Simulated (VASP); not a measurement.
**Sb: single point with PBEsol**

Crystal: Sb.

```
Sb
1.0
    -1.87134    1.87134    1.87134
     1.87134   -1.87134    1.87134
     1.87134    1.87134   -1.87134
Sb
1
Direct
  0.00000 0.00000 0.00000
```

This isn't the form of Sb at room conditions, which is rhombohedral.

```yaml
Program: VASP 6.6.1
Task: single point
Functional: PBEsol
Potentials_or_basis: VASP PAW PBE potentials, release 64 (Sb)
Cutoff: 500 eV
k_mesh: 20 × 20 × 20
Occupations: gaussian, width 0.15 eV
Spin: no spin polarisation
```

```
Pressure               : -0.7 GPa
Band gap on the k mesh : zero (an odd number of electrons rules out a gap without spin polarisation)
```

Levels at points of the mesh, in eV from the Fermi level:
```tsv
k point	band 1	band 2	band 3	band 4	band 5	band 6	band 7
(0.00, 0.00, 0.00)	-13.07	5.70	5.70	5.70	10.70	10.70	10.70
(0.50, 0.00, 0.00)	-8.87	-5.77	1.75	3.81	6.50	6.98	13.92
(0.50, 0.50, 0.50)	-5.48	-2.06	-2.06	-2.06	2.90	2.90	17.79
```

Run time: 21 s on 1 thread of Intel Xeon 8481C, with other jobs on the host, peak memory 0.17 GiB.

Caveat: the PAW data sets were made with another functional, which shifts forces and pressure a little; spin-orbit coupling is left out, which moves the levels of the heavy elements; an odd number of electrons without spin polarisation forces a metal; a magnetic or distorted state may lie lower.
